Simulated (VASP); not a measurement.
A run of VASP 6.6.1 is set up as follows.

Contents of INCAR:

```
SYSTEM = B2SbP
PREC = Accurate ; ENCUT = 420
EDIFF = 1E-6 ; ISMEAR = -1
SIGMA = 0.086 ; LREAL = .False.
LASPH = .True. ; NELM = 120
ALGO = Normal ; ISIF = 2
LWAVE = .False. ; LCHARG = .True.
GGA = PS ; LELF = .True.
LVHAR = .True. ; NBANDS = 16
GGA_COMPAT = .False.
```

Contents of KPOINTS:

```
regular mesh
0
Gamma
  4 4 4
  0 0 0
```

POSCAR

```
B2SbP
1.0
    1.7340726550      1.0011673142      5.6870624058
   -1.7340726550      1.0011673142      5.6870624058
    0.0000000000     -2.0023346283      5.6870624058
P Sb B
1 1 2
Direct
    0.0515850370      0.0030063343     -0.0335348061
    0.4818280116      0.4996254204      0.5106909115
    0.6883304044      0.6339918507      0.5986271244
    0.1136106516      0.1066784161      0.1221045727
```

Potentials or basis: VASP PAW PBE potentials, release 64 (P, Sb, B).

Run with:

```console
$ cat potpaw_PBE.64/P/POTCAR potpaw_PBE.64/Sb/POTCAR potpaw_PBE.64/B/POTCAR > POTCAR
$ mpirun -np 1 vasp_std > vasp.out
```

Task: Estimate the largest force.

Result: 1.605 eV/Å.

Task: Predict the pressure.

Result: 0.6 GPa.

Task: Estimate the band gap on the k mesh.

Result: 0.20 eV (least direct gap 1.61 eV).

Stress tensor (GPa, compression positive):
```
-0.71 -1.53  0.69
-1.53  0.13  0.19
 0.69  0.19  2.39
```

Caveat: the k points lie up to 0.53 Å⁻¹ apart; the atoms stand as in a frame of molecular dynamics; semilocal functionals underestimate gaps, and a narrow one can read as zero; the PAW data sets were made with another functional, which shifts forces and pressure a little; spin-orbit coupling is left out, which moves the levels of the heavy elements. A k mesh can miss the band edges.

Time and hardware: the PBEsol single point behind this (4 atoms in its input) took 33 s of wall time on one MPI rank of Intel Xeon 8481C. The host was shared with other jobs, which can slow a run.
